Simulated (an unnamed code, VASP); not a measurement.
**B3C4: VASP beside the unnamed code**

```
B C
1.0
     5.58046    0.00000    0.00000
    -2.79023    4.83282    0.00000
     0.00000    0.00000    3.36903
B C
3 4
Direct
  0.51045 0.02090 0.00000
  0.97910 0.48955 0.00000
  0.51045 0.48955 0.00000
  0.54896 0.77448 0.00000
  0.66667 0.33333 0.00000
  0.22552 0.45104 0.00000
  0.22552 0.77448 0.00000
```

Alike in both runs: functional PBE; k mesh 4 × 4 × 5; occupations gaussian, width 0.2 eV; no spin polarisation.

The unnamed code relaxed the structure, and its values are those at the end. VASP's run is a single point on that final structure, the one shown.

|  | VASP | unnamed code |
| --- | --- | --- |
| version | VASP 6.6.1 | unnamed code |
| potentials or method | VASP PAW PBE potentials, release 64 (B, C) | scalar-relativistic, plane waves, PAW |
| plane-wave cutoff (eV) | 520 | 420 |
| valence electrons in the cell | 25 | 25 |

VASP gave:

* gap on the k mesh at the Fermi level (eV): none
* pressure (GPa): 0.3
* rms of the force components (eV/Å): 0.017

Problem. What did the unnamed code give for the same quantities?

Solution. gap on the k mesh at the Fermi level (eV): none; pressure (GPa): 0.2; rms of the force components (eV/Å): 0.002.

A gap of «none» marks a metal or a gap that the smearing closes.

The k mesh is coarse, so the values compare programs but aren't converged.

Cost of the runs:

|  | VASP | unnamed code |
| --- | --- | --- |
| wall time | not given | 17 s |
| run on | 1 core | 1 thread |
| processor | Intel Xeon 6975P-C (Granite Rapids) | Intel Xeon at 2.7 GHz |
| launch command | `mpirun -np 1 vasp_std > vasp.out` | `dft run input.yaml --threads 1 --pin off --max-ram 2560MiB --backend cpu --events-out ev --progress --plain --runs-dir out` |

Each time is that of a single run on a shared host, so it is rough. The unnamed code's time covers its whole relaxation, of 10 steps. The unnamed code was a development build. These times show the scale of the cost.
